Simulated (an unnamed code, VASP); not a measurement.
One calculation of Ta, two programs

```
CELL_PARAMETERS angstrom
2.89852 0.00000 0.00000
-1.44926 2.51019 0.00000
0.00000 0.00000 9.92088
ATOMIC_POSITIONS crystal
Ta 0.00000 0.00000 0.00000
Ta 0.00000 0.00000 0.50000
Ta 0.33333 0.66667 0.25000
Ta 0.66667 0.33333 0.75000
```

Alike in both runs: task single point; functional PBE; k mesh 14 × 14 × 4; occupations fermi-dirac, width 0.1 eV; no spin polarisation.

|  | VASP | unnamed code |
| --- | --- | --- |
| version | VASP 6.6.1 | unnamed code |
| potentials or method | VASP PAW PBE potentials, release 64 (Ta_pv) | plane waves (420 eV) with PAW, scalar-relativistic |
| plane-wave cutoff (eV) | 520 | 420 |
| valence electrons in the cell | 44 | 52 |

VASP gave:

| Item | Value |
| --- | --- |
| pressure (GPa) | 8.5 |

Question: What did the unnamed code give for the same quantities?

Answer: Pressure (GPa): 8.4.

VASP's potentials hold 44 valence electrons a cell and the unnamed code's 52, so a difference there can come from the potentials and not from the codes.

Spin-orbit coupling is off throughout.

Run times:

|  | VASP | unnamed code |
| --- | --- | --- |
| wall time | not given | 11 s |
| run on | 1 core | 1 thread |
| processor | AMD EPYC 9R45 (Zen 5) | Intel Xeon Platinum 8259CL (Skylake/Cascade Lake) |
| launch command | `mpirun -np 1 vasp_std > vasp.out` | `dft run input.yaml --threads 1 --pin off --max-ram 3584MiB --backend cpu --events-out ev --progress --plain --runs-dir out` |

Each time is that of a single run on a host shared with other jobs, which can slow it. A run may also have computed things that aren't shown. The unnamed code was a development build.
